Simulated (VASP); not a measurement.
Set up this calculation in VASP 6.6.1, as the native input.

```
Task                   : single point
Functional             : PBE
Potentials or basis    : VASP PAW PBE potentials, release 64 (In_d, P)
Cutoff                 : 400 eV
k mesh                 : 9 × 9 × 1
Occupations            : gaussian, width 0.02 eV
Spin                   : no spin polarisation
Dipole correction      : yes
Further INCAR settings : ALGO = Normal; EDIFF = 1e-06; NBANDS = 16; NELMDL = -8
```

The structure of InP lies in POSCAR:

```
InP
1.0
    4.2300000000      0.0000000000      0.0000000000
   -2.1150000000      3.6632874580      0.0000000000
    0.0000000000      0.0000000000     28.0000000000
In P
1 1
Direct
    0.3333333333      0.6666666667      0.5127500000
    0.6666666667      0.3333333333      0.4872500000
```

One way to write it, as run:

INCAR

```
  PREC = Accurate
  ENCUT = 400
  EDIFF = 1E-6
  ISMEAR = 0
  SIGMA = 0.02
  LREAL = False
  LASPH = True
  NELM = 120
  ALGO = Normal
  ISIF = 2
  LWAVE = False
  LCHARG = False
  LDIPOL = True
  IDIPOL = 3
  DIPOL = 0.5 0.5 0.500
  GGA = PE
  NBANDS = 16
  GGA_COMPAT = False
  NELMDL = -8
```

KPOINTS

```
Automatic mesh
0
Gamma
  9 9 1
```

Potentials or basis: VASP PAW PBE potentials, release 64 (In_d, P).

Run with:

```bash
$ cat potpaw_PBE.64/In_d/POTCAR potpaw_PBE.64/P/POTCAR > POTCAR
$ mpirun -np 1 vasp_std > vasp.out
```

Results of the run:

| Item | Value |
| --- | --- |
| Largest force | 0.522 eV/Å |
| Band gap on the k mesh | 1.30 eV |

Caveat: spin-orbit coupling is left out, which moves the levels of the heavy elements.

Run time: 2.3 min on 1 thread of Intel Xeon 8481C, with other jobs on the host, peak memory 0.4 GiB.
